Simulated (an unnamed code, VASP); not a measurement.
Two plane-wave programs on LiAu2

```
Li Au
1.0
    -1.64913    1.64913    4.53351
     1.64913   -1.64913    4.53351
     1.64913    1.64913   -4.53351
Li Au
1 2
Direct
  0.00000 0.00000 0.00000
  0.34454 0.34454 0.00000
  0.65546 0.65546 0.00000
```

Alike in both runs: functional PBE; k mesh 8 × 8 × 8; occupations gaussian, width 0.1 eV; no spin polarisation.

The unnamed code relaxed the structure, and its values are those at the end. VASP's run is a single point on that final structure, the one shown.

```csv
,VASP,unnamed code
version,VASP 6.6.1,unnamed code
potentials or method,"VASP PAW PBE potentials, release 64 (Li_sv, Au)","scalar-relativistic, plane waves, PAW"
plane-wave cutoff (eV),520,420
valence electrons in the cell,25,41
```

|  | VASP | unnamed code | unnamed code less VASP |
| --- | --- | --- | --- |
| gap on the k mesh at the Fermi level (eV) | none | none | - |
| rms of the force components (eV/Å) | 0.011 | 0.011 | +0.0006 |

A gap of «none» marks a metal or a gap that the smearing closes. VASP's potentials hold 25 valence electrons a cell and the unnamed code's 41, so a difference there can come from the potentials and not from the codes.

Spin-orbit coupling is off throughout. Noted on VASP's run: the cutoff is under 1.25 times that of the potentials, so the pressure is a little rough.

How long it took:

- unnamed code: 14 s of wall time on 1 thread of an Intel Xeon 6975P-C (Granite Rapids), started by `dft run input.yaml --threads 1 --pin off --max-ram 2560MiB --backend cpu --events-out ev --progress --plain --runs-dir out`.

Each time is that of a single run on a host shared with other jobs, which can slow it. The unnamed code's time covers its whole relaxation, of 7 steps. The unnamed code was a development build.
